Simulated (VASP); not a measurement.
Input of a VASP 6.6.1 run:

The input INCAR:

```
SYSTEM = InGa15P16
PREC = Accurate
ENCUT = 520
EDIFF = 1E-6
ISMEAR = 0
SIGMA = 0.02
LREAL = Auto
LASPH = .True.
NELM = 100
ALGO = Normal
ISIF = 2
LWAVE = .False.
LCHARG = .False.
GGA = PE
IBRION = 2
NSW = 60
EDIFFG = -0.03
KPAR = 2
```

File KPOINTS:

```
Automatic mesh
0
Gamma
  2 2 2
  0.5 0.5 0.5
```

Contents of POSCAR:

```
InGa15P16
1.0
   -5.5051169769      5.5051169769      5.5051169769
    5.5051169769     -5.5051169769      5.5051169769
    5.5051169769      5.5051169769     -5.5051169769
In Ga P
1 15 16
Direct
    0.5000000000      0.5000000000      0.0000000000
    0.5000000000      0.7500000000      0.7500000000
    0.5000000000      0.0000000000      0.5000000000
    0.7500000000      0.2500000000      0.0000000000
    0.5000000000      0.2500000000      0.2500000000
    0.7500000000      0.5000000000      0.7500000000
    0.7500000000      0.7500000000      0.5000000000
    0.0000000000      0.0000000000      0.0000000000
    0.7500000000      0.0000000000      0.2500000000
    0.0000000000      0.2500000000      0.7500000000
    0.0000000000      0.5000000000      0.5000000000
    0.2500000000      0.7500000000      0.0000000000
    0.0000000000      0.7500000000      0.2500000000
    0.2500000000      0.0000000000      0.7500000000
    0.2500000000      0.2500000000      0.5000000000
    0.2500000000      0.5000000000      0.2500000000
    0.2500000000      0.5000000000      0.0000000000
    0.2500000000      0.7500000000      0.7500000000
    0.2500000000      0.0000000000      0.5000000000
    0.5000000000      0.2500000000      0.0000000000
    0.2500000000      0.2500000000      0.2500000000
    0.5000000000      0.5000000000      0.7500000000
    0.5000000000      0.7500000000      0.5000000000
    0.7500000000      0.0000000000      0.0000000000
    0.5000000000      0.0000000000      0.2500000000
    0.7500000000      0.2500000000      0.7500000000
    0.7500000000      0.5000000000      0.5000000000
    0.0000000000      0.7500000000      0.0000000000
    0.7500000000      0.7500000000      0.2500000000
    0.0000000000      0.0000000000      0.7500000000
    0.0000000000      0.2500000000      0.5000000000
    0.0000000000      0.5000000000      0.2500000000
```

Potentials or basis: VASP PAW PBE potentials, release 64 (In_d, Ga_d, P).

Run with:

```bash
$ cat potpaw_PBE.64/In_d/POTCAR potpaw_PBE.64/Ga_d/POTCAR potpaw_PBE.64/P/POTCAR > POTCAR
$ mpirun -np 4 vasp_std > vasp.out
```

Q: What does it give for the energy gained by relaxing?

A: 14.3 meV/atom.

Q: Estimate the band gap on the k mesh.

A: 2.22 eV.

Step by step:
```csv
step,energy change (eV),largest force (eV/Å),pressure (GPa)
1,0.0000,1.7915,1.49
2,-0.3762,0.4327,1.32
3,-0.4049,0.2598,1.28
4,-0.4410,0.1293,1.27
5,-0.4530,0.0831,1.25
6,-0.4531,0.0779,1.24
7,-0.4566,0.0289,1.25
```

Caveat: spin-orbit coupling is left out, which moves the levels of the heavy elements.

Timing: the PBE relaxation behind this (32 atoms in its input) took 16 min on 4 MPI ranks of Intel Xeon Platinum 8259CL (Skylake/Cascade Lake). The host was shared with other jobs.
